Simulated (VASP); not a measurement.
# KReSe2 (R-3m) in VASP: notebook

Runs on KReSe2. Level: PBE. Tasks: single point.

All numbers are computed with VASP 6.6.1; they aren't measurements. Logs are shortened: lines on timing, memory, paths and dates and some standing lists are left out, and cuts for length are marked.

## Step 1: The cell of the first run

The structure is trigonal, space group R-3m (No. 166). The conventional cell has a = 3.874 Å, b = 3.874 Å, c = 21.097 Å, α = 90.00°, β = 90.00°, γ = 120.00°. Within 4.0 Å of K (site symmetry -3m) lie 6 Se at 3.08 Å and 6 K at 3.87 Å. Re (site symmetry -3m) has 6 Se at 2.64 Å within 3.5 Å. Within 3.6 Å of Se (site symmetry 3m) lie 3 Re at 2.64 Å and 3 K at 3.08 Å and 3 Se at 3.59 Å.

## Step 2: Single point, PBE

Contents of INCAR:

```
SYSTEM = KReSe2
ALGO     = Normal         ! electronic algorithm
EDIFF    = 1E-7           ! SCF threshold, eV
ENCUT    = 520            ! plane-wave cutoff, eV
GGA      = PE             ! functional
ISIF     = 2              ! what is computed and relaxed
ISMEAR   = -1             ! smearing method
LASPH    = .TRUE.         ! aspherical terms in the spheres
LCHARG   = .TRUE.         ! write CHGCAR
LELF     = .TRUE.         ! ELF
LREAL    = .FALSE.        ! projectors in reciprocal space
LVHAR    = .TRUE.       
LWAVE    = .FALSE.        ! write WAVECAR
NBANDS   = 22             ! bands
NELM     = 60             ! most SCF steps
PREC     = Accurate       ! precision mode
SIGMA    = 0.05           ! smearing width, eV
```

Contents of KPOINTS:

```
k-points
0
G
  8 8 8
  0 0 0
```

Contents of POSCAR:

```
KReSe2
1.0
    1.9370732348      1.1183697543      7.0323150197
   -1.9370732348      1.1183697543      7.0323150197
    0.0000000000     -2.2367395087      7.0323150197
K Re Se
1 1 2
Direct
    0.5000000000      0.5000000000      0.5000000000
    0.0000000000      0.0000000000      0.0000000000
    0.2667000000      0.2667000000      0.2667000000
    0.7333000000      0.7333000000      0.7333000000
```

Potentials or basis: VASP PAW PBE potentials, release 64 (K_sv, Re, Se).

The run is started by

```
$ cat potpaw_PBE.64/K_sv/POTCAR potpaw_PBE.64/Re/POTCAR potpaw_PBE.64/Se/POTCAR > POTCAR
$ mpirun -np 1 vasp_std > vasp.out
```

OUTCAR:

```text
SYSTEM = KReSe2
   EDIFF = 1E-7
   ENCUT = 520
   GGA = PE
   ISIF = 2
   ISMEAR = -1
   LASPH = .TRUE.
   LREAL = .FALSE.
   NELM = 60
   PREC = Accurate

 ion  position               nearest neighbor table
   1  0.500  0.500  0.500-   3 3.08   3 3.08   4 3.08   4 3.08   3 3.08   4 3.08
   2  0.000  0.000  0.000-   4 2.64   4 2.64   3 2.64   3 2.64   4 2.64   3 2.64
   3  0.267  0.267  0.267-   2 2.64   2 2.64   2 2.64   1 3.08   1 3.08   1 3.08
   4  0.733  0.733  0.733-   2 2.64   2 2.64   2 2.64   1 3.08   1 3.08   1 3.08

  LATTYP: Found a trigonal (rhomboedric) cell.
 ALAT       =     7.3794619154
 COS(alpha) =     0.8621925536

  Lattice vectors:

 A1 = (   1.9370732348,   1.1183697543,   7.0323150197)
 A2 = (  -1.9370732348,   1.1183697543,   7.0323150197)
 A3 = (   0.0000000000,  -2.2367395087,   7.0323150197)

Analysis of symmetry for initial positions (statically):
=====================================================================
 Subroutine PRICEL returns:
 Original cell was already a primitive cell.

 Routine SETGRP: Setting up the symmetry group for a
 trigonal (rhombohedral) supercell.

 Subroutine GETGRP returns: Found 12 space group operations
 (whereof 12 operations were pure point group operations)
 out of a pool of 12 trial point group operations.

The static configuration has the point symmetry D_3d.

Analysis of symmetry for dynamics (positions and initial velocities):
=====================================================================
 Subroutine PRICEL returns:
 Original cell was already a primitive cell.

 Routine SETGRP: Setting up the symmetry group for a
 trigonal (rhombohedral) supercell.

 Subroutine GETGRP returns: Found 12 space group operations
 (whereof 12 operations were pure point group operations)
 out of a pool of 12 trial point group operations.

The dynamic configuration has the point symmetry D_3d.

 Subroutine INISYM returns: Found 12 space group operations
 (whereof 12 operations are pure point group operations),
 and found     1 'primitive' translations

----------------------------------------------------------------------------------------

                                     Primitive cell

  volume of cell :      91.4073

  direct lattice vectors                    reciprocal lattice vectors
     1.937073235  1.118369754  7.032315020     0.258121371  0.149026443  0.047400228
    -1.937073235  1.118369754  7.032315020    -0.258121371  0.149026443  0.047400228
     0.000000000 -2.236739509  7.032315020     0.000000000 -0.298052886  0.047400228

  length of vectors
     7.379461915  7.379461915  7.379461916     0.301798451  0.301798451  0.301798450

  position of ions in fractional coordinates (direct lattice)
     0.500000000  0.500000000  0.500000000
     0.000000000  0.000000000  0.000000000
     0.266700000  0.266700000  0.266700000
     0.733300000  0.733300000  0.733300000

  ion indices of the primitive-cell ions
   primitive index   ion index
                 1           1
                 2           2
                 3           3
                 4           4

----------------------------------------------------------------------------------------

 KPOINTS: k-points

Automatic generation of k-mesh.
 Grid dimensions read from file:
 generate k-points for:    8    8    8

 Generating k-lattice:

  Cartesian coordinates                     Fractional coordinates (reciprocal lattice)
     0.032265171  0.018628305  0.005925028     0.125000000  0.000000000  0.000000000
    -0.032265171  0.018628305  0.005925028     0.000000000  0.125000000  0.000000000
     0.000000000 -0.037256611  0.005925028     0.000000000  0.000000000  0.125000000

  Length of vectors
     0.037724806  0.037724806  0.037724806

  Shift w.r.t. Gamma in fractional coordinates (k-lattice)
     0.000000000  0.000000000  0.000000000

 Subroutine IBZKPT returns following result:
 ===========================================

 Found     65 irreducible k-points:

 Following reciprocal coordinates:
            Coordinates               Weight
  0.000000  0.000000  0.000000      1.000000
  0.125000 -0.000000  0.000000      6.000000
  0.250000 -0.000000  0.000000      6.000000
  0.375000  0.000000  0.000000      6.000000
  0.500000 -0.000000  0.000000      3.000000
  0.125000  0.125000  0.000000      6.000000
[... 16 lines left out ...]
  0.250000  0.125000  0.125000      6.000000
  0.375000  0.125000  0.125000      6.000000
 [... further k-points ...]
   k-points           NKPTS =     65   k-points in BZ     NKDIM =     65   number of bands    NBANDS=     22
   number of dos      NEDOS =    301   number of ions     NIONS =      4
   total plane-waves  NPLWV = 175616
   dimension x,y,z NGX =    56 NGY =   56 NGZ =   56
   dimension x,y,z NGXF=   112 NGYF=  112 NGZF=  112
   ions per type =               1   1   2
   NGX,Y,Z   is equivalent  to a cutoff of  12.62, 12.62, 12.62 a.u.
   NGXF,Y,Z  is equivalent  to a cutoff of  25.23, 25.23, 25.23 a.u.
 SYSTEM =  KReSe2
   PREC   = accura    normal or accurate (medium, high low for compatibility)
   ISTART =      0    job   : 0-new  1-cont  2-samecut
   ICHARG =      2    charge: 1-file 2-atom 10-const
   ISPIN  =      1    spin polarized calculation?
   LNONCOLLINEAR =      F non collinear calculations
   LSORBIT =      F    spin-orbit coupling
   LASPH  =      T    aspherical Exc in radial PAW
   ENCUT  =  520.0 eV  38.22 Ry    6.18 a.u.  13.72 13.72 13.72*2*pi/ulx,y,z
   NELM   =     60;   NELMIN=  2; NELMDL= -5     # of ELM steps
   EDIFF  = 0.1E-06   stopping-criterion for ELM
   LREAL  =      F    real-space projection
   EDIFFG = 0.1E-05   stopping-criterion for IOM
   NSW    =      0    number of steps for IOM
   IBRION =     -1    ionic relax: 0-MD 1-quasi-New 2-CG
   NFREE  =      0    steps in history (QN), initial steepest desc. (CG)
   ISIF   =      2    stress and relaxation
   ISYM   =      2    0-nonsym 1-usesym 2-fastsym
   POTIM  = 0.5000    time-step for ionic-motion
   TEBEG  =    0.0;   TEEND  =   0.0 temperature during run
   PSTRESS=    0.0 pullay stress
   NELECT =      28.0000    total number of electrons
   NUPDOWN=      -1.0000    fix difference up-down
   EMIN   =  10.00;   EMAX   =-10.00  energy-range for DOS
   EFERMI =   0.00;   METHOD = LEGACY
   ISMEAR =    -1;   SIGMA  =   0.05  broadening in eV -4-tet -1-fermi 0-gaus
   EFERMI_NEDOS =   21; number of points for ismear=-14 and -15
   IALGO  =     38    algorithm
   IMIX   =      4    mixing-type and parameters
     AMIX     =   0.40;   BMIX     =  1.00
     AMIX_MAG =   1.60;   BMIX_MAG =  1.00
  volume/ion in A,a.u.               =      22.85       154.21
  Fermi-wavevector in a.u.,A,eV,Ry     =   1.103572  2.085448 16.570130  1.217870
  Thomas-Fermi vector in A             =   2.240032
   LORBIT       =      0    0 simple, 1 ext, 2 COOP (PROOUT), +10 PAW based schemes
   GGA     = PE    functional components
   LHFCALC =     F    Hartree Fock is set to
   AEXX    =    0.0000 exact exchange contribution
   IVDW    =     0    specifies the selected vdW correction
   LEPSILON=     F    determine dielectric tensor
   LRPA    =     F    only Hartree local field effects (RPA)
 non-spin polarized calculation
  energy-cutoff  :      520.00
  volume of cell :       91.41
 maximum number of plane-waves:      2479
   NGX = 27   NGY = 27   NGZ = 27

 number of electron      28.0000000 magnetization

 Free energy of the ion-electron system (eV)
  ---------------------------------------------------
  ext. energy  EPLUGINS =         0.00000000
  ---------------------------------------------------
  free energy    TOTEN  =       -21.07790271 eV

  energy without entropy =      -21.01459730  energy(sigma->0) =      -21.04625001

 E-fermi :   4.1781     XC(G=0):  -9.8756

 val. band max:        4.1760018205   @ k =  -0.3750   0.5000   0.1250
 cond. band min:       4.1815778903   @ k =  -0.2500  -0.3750   0.1250
 fundamental gap:      0.0055760698
 Fermi energy:         4.1781171913

 k-point     1 :       0.0000    0.0000    0.0000
  band No.  band energies     occupation
      1     -26.6258      2.00000
      2     -10.6580      2.00000
      3     -10.2466      2.00000
      4     -10.0299      2.00000
      5     -10.0299      2.00000
      6      -8.4904      2.00000
[... 14 lines left out ...]
     21      10.2136      0.00000
     22      10.2136      0.00000

 k-point     2 :       0.1250   -0.0000    0.0000
  band No.  band energies     occupation
      1     -26.6203      2.00000
      2     -10.6134      2.00000
      3     -10.3089      2.00000
      4     -10.0429      2.00000
      5      -9.8832      2.00000
      6      -8.5530      2.00000
[... 14 lines left out ...]
     21       9.9516      0.00000
     22      10.2877      0.00000

 k-point     3 :       0.2500   -0.0000    0.0000
  band No.  band energies     occupation
      1     -26.6069      2.00000
      2     -10.4866      2.00000
      3     -10.4358      2.00000
      4     -10.0739      2.00000
      5      -9.5483      2.00000
      6      -8.6883      2.00000
[... 14 lines left out ...]
     21      10.3254      0.00000
     22      10.8638      0.00000

 k-point     4 :       0.3750    0.0000    0.0000
  band No.  band energies     occupation
      1     -26.5935      2.00000
      2     -10.5977      2.00000
      3     -10.2792      2.00000
      4     -10.1045      2.00000
      5      -9.2201      2.00000
      6      -8.8054      2.00000
[... 14 lines left out ...]
     21      10.1025      0.00000
     22      10.6445      0.00000

 k-point     5 :       0.5000   -0.0000    0.0000
  band No.  band energies     occupation
      1     -26.5879      2.00000
      2     -10.6548      2.00000
      3     -10.1899      2.00000
      4     -10.1172      2.00000
      5      -9.0817      2.00000
      6      -8.8525      2.00000
[... 14 lines left out ...]
     21      10.3796      0.00000
     22      10.5254      0.00000

 k-point     6 :       0.1250    0.1250    0.0000
  band No.  band energies     occupation
      1     -26.6203      2.00000
      2     -10.6438      2.00000
      3     -10.2805      2.00000
      4     -10.0429      2.00000
      5      -9.8640      2.00000
      6      -8.5744      2.00000
[... 14 lines left out ...]
     21       9.8538      0.00000
     22      10.3504      0.00000

 k-point     7 :       0.2500    0.1250    0.0000
  band No.  band energies     occupation
      1     -26.6109      2.00000
      2     -10.5608      2.00000
      3     -10.3719      2.00000
      4     -10.0731      2.00000
      5      -9.6037      2.00000
      6      -8.6830      2.00000
[... 324 lines left out ...]
      6      -8.8414      2.00000
[... 14 lines left out ...]
     21      10.3786      0.00000
     22      10.9055      0.00000

 k-point    21 :       0.5000    0.5000    0.0000
  band No.  band energies     occupation
      1     -26.5879      2.00000
      2     -10.6410      2.00000
      3     -10.1931      2.00000
      4     -10.1170      2.00000
      5      -9.1981      2.00000
      6      -8.7352      2.00000
[... 14 lines left out ...]
     21      10.8846      0.00000
     22      11.8493      0.00000

 k-point    22 :       0.1250    0.1250    0.1250
  band No.  band energies     occupation
      1     -26.6258      2.00000
      2     -10.7391      2.00000
      3     -10.1205      2.00000
      4     -10.0300      2.00000
      5     -10.0300      2.00000
      6      -8.5470      2.00000
[... 14 lines left out ...]
     21      10.1428      0.00000
     22      10.1428      0.00000

 k-point    23 :       0.2500    0.1250    0.1250
  band No.  band energies     occupation
      1     -26.6203      2.00000
      2     -10.7041      2.00000
      3     -10.2324      2.00000
      4     -10.0429      2.00000
      5      -9.8092      2.00000
      6      -8.6234      2.00000
[... 14 lines left out ...]
     21       9.8912      0.00000
     22      10.2141      0.00000

 k-point    24 :       0.3750    0.1250    0.1250
  band No.  band energies     occupation
      1     -26.6069      2.00000
      2     -10.5245      2.00000
      3     -10.4171      2.00000
      4     -10.0739      2.00000
      5      -9.5058      2.00000
      6      -8.7079      2.00000
[... 14 lines left out ...]
     21      10.1074      0.00000
     22      10.9213      0.00000

 [... further k-points ...]

------------------------ aborting loop because EDIFF is reached ----------------------------------------

  FORCE on cell =-STRESS in cart. coord.  units (eV):
  Direction    XX          YY          ZZ          XY          YZ          ZX
  --------------------------------------------------------------------------------------
  -------------------------------------------------------------------------------------
  Total       -1.0050631     -1.0050631     -1.2850294      0.0000000      0.0000000      0.0000000
  in kB      -17.6166320    -17.6166321    -22.5238497      0.0000000      0.0000000      0.0000000
  external PRESSURE =     -19.2523713 kB  Pullay stress =       0.0000000 kB

 VOLUME and BASIS-vectors are now :
 -----------------------------------------------------------------------------
  energy-cutoff  :      520.00
  volume of cell :       91.41
      direct lattice vectors                 reciprocal lattice vectors
     1.937073235  1.118369754  7.032315020     0.258121371  0.149026443  0.047400228
    -1.937073235  1.118369754  7.032315020    -0.258121371  0.149026443  0.047400228
     0.000000000 -2.236739509  7.032315020     0.000000000 -0.298052886  0.047400228

 POSITION                                       TOTAL-FORCE (eV/Angst)
 -----------------------------------------------------------------------------------
      0.00000     -0.00000     10.54847         0.000000     -0.000000      0.000000
      0.00000      0.00000      0.00000        -0.000000     -0.000000      0.000000
      0.00000     -0.00000      5.62656        -0.000000     -0.000000      1.659848
      0.00000     -0.00000     15.47039        -0.000000      0.000000     -1.659848
 -----------------------------------------------------------------------------------
    total drift:                               -0.000000     -0.000000      0.000000

  FREE ENERGIE OF THE ION-ELECTRON SYSTEM (eV)
  ---------------------------------------------------
  free  energy   TOTEN  =       -21.0779027113 eV

  energy  without entropy=      -21.0145973006  energy(sigma->0) =      -21.04625001
```

It took 14 min on 1 thread of Intel Xeon 8259CL, shared host; peak memory 0.5 GiB.

What came out:

* Free energy: -21.0779 eV
* Pressure: -1.9 GPa
* Largest force: 1.660 eV/Å
* Band gap on the k mesh: zero (bands 14 and 15 overlap by 0.63 eV)

Forces in eV/Å, atoms in the order of the input:
```
K    0.000  0.000  0.000
Re   0.000  0.000  0.000
Se   0.000  0.000  1.660
Se   0.000  0.000 -1.660
```

Stress tensor (GPa, compression positive):
```
-1.76  0.00  0.00
 0.00 -1.76  0.00
 0.00  0.00 -2.25
```

Caveat: spin-orbit coupling is left out, which moves the levels of the heavy elements; forces of over 1 eV/Å act on the atoms, so gaps and moduli don't describe the material at rest.

## Step 3: Single point, PBE

This run uses another cell than the first one, of 23.34 Å³/atom.

Contents of INCAR:

```
SYSTEM = KReSe2
  PREC = Accurate
  ENCUT = 520
  EDIFF = 1E-7
  ISMEAR = -1
  SIGMA = 0.05
  LREAL = .False.
  LASPH = .True.
  NELM = 80
  ALGO = Normal
  ISIF = 2
  LWAVE = .False.
  LCHARG = .False.
  GGA = PE
  NBANDS = 22
```

Contents of KPOINTS:

```
Automatic mesh
0
Gamma
  8 8 8
  0 0 0
```

Contents of POSCAR:

```
KReSe2
1.0
    1.9507150451      1.1262458572      7.0818399967
   -1.9507150451      1.1262458572      7.0818399967
    0.0000000000     -2.2524917143      7.0818399967
K Re Se
1 1 2
Direct
    0.5000000000      0.5000000000      0.5000000000
    0.0000000000      0.0000000000      0.0000000000
    0.2667000000      0.2667000000      0.2667000000
    0.7333000000      0.7333000000      0.7333000000
```

Potentials or basis: VASP PAW PBE potentials, release 64 (K_sv, Re, Se).

The run is started by

```
$ cat potpaw_PBE.64/K_sv/POTCAR potpaw_PBE.64/Re/POTCAR potpaw_PBE.64/Se/POTCAR > POTCAR
$ mpirun -np 1 vasp_std > vasp.out
```

Run time: 15 min. Hardware: 1 thread of Intel Xeon 8259CL, shared host; peak memory 0.51 GiB.

The run converged. Its results:

```
Free energy            : -21.0457 eV
Pressure               : -3.4 GPa
Largest force          : 1.760 eV/Å
Band gap on the k mesh : zero (bands 14 and 15 overlap by 0.61 eV)
```

Forces on the atoms (eV/Å):
```
K    0.000  0.000  0.000
Re   0.000  0.000  0.000
Se   0.000  0.000  1.760
Se   0.000  0.000 -1.760
```

Stress tensor (GPa, compression positive):
```
-3.31  0.00  0.00
 0.00 -3.31  0.00
 0.00  0.00 -3.61
```

Levels at points of the mesh, in eV from the Fermi level:
```
           k point  band 12  band 13  band 14  band 15  band 16  band 17
(0.00, 0.00, 0.00)    -1.35    -1.02    -1.02    -0.54     1.98     2.17
(0.50, 0.00, 0.00)    -2.78    -1.17    -0.14    -0.12     2.51     2.55
(0.50, 0.50, 0.00)    -2.59    -1.38    -0.15    -0.12     2.27     2.56
(0.50, 0.50, 0.50)    -1.54    -1.01    -1.01    -0.43     2.65     2.65
```

Caveat: the cell stands under tension; spin-orbit coupling is left out, which moves the levels of the heavy elements; forces of over 1 eV/Å act on the atoms, so gaps and moduli don't describe the material at rest.
